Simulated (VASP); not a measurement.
Input of a VASP 6.6.1 run:

The input INCAR:

```
SYSTEM = NbP2
PREC = Accurate ; ENCUT = 500
EDIFF = 1E-6 ; ISMEAR = 0
SIGMA = 0.1 ; LREAL = .FALSE.
LASPH = .TRUE. ; NELM = 120
ALGO = Normal ; ISIF = 2
LWAVE = .FALSE. ; LCHARG = .FALSE.
GGA = PE ; NBANDS = 18
GGA_COMPAT = .FALSE.
```

KPOINTS

```
Automatic mesh
0
G
  12 12 16
  0 0 0
```

POSCAR

```
NbP2
1.0
    4.1631487892      0.0000000000      0.0000000000
   -2.0815743946      3.6053926112      0.0000000000
    0.0000000000      0.0000000000      2.9717555540
Nb P
1 2
Direct
    0.0000000000      0.0000000000      0.0000000000
    0.6666666667      0.3333333333      0.5000000000
    0.3333333333      0.6666666667      0.5000000000
```

Potentials or basis: VASP PAW PBE potentials, release 64 (Nb_sv, P).

Launch:

```bash
$ cat potpaw_PBE.64/Nb_sv/POTCAR potpaw_PBE.64/P/POTCAR > POTCAR
$ mpirun -np 1 vasp_std > vasp.out
```

Task: Predict the pressure.

Result: -0.3 GPa.

Task: Predict the band gap on the k mesh.

Result: Zero (an odd number of electrons rules out a gap without spin polarisation).

Stress tensor (GPa, compression positive):
```
-0.34  0.00  0.00
 0.00 -0.34  0.00
 0.00  0.00 -0.26
```

Caveat: an odd number of electrons without spin polarisation forces a metal; a magnetic or distorted state may lie lower.

The PBE single point behind this (3 atoms in its input) needed 2.1 min (wall time) on one MPI rank of Intel Xeon (Emerald Rapids). The host was shared with other jobs, which can slow a run.
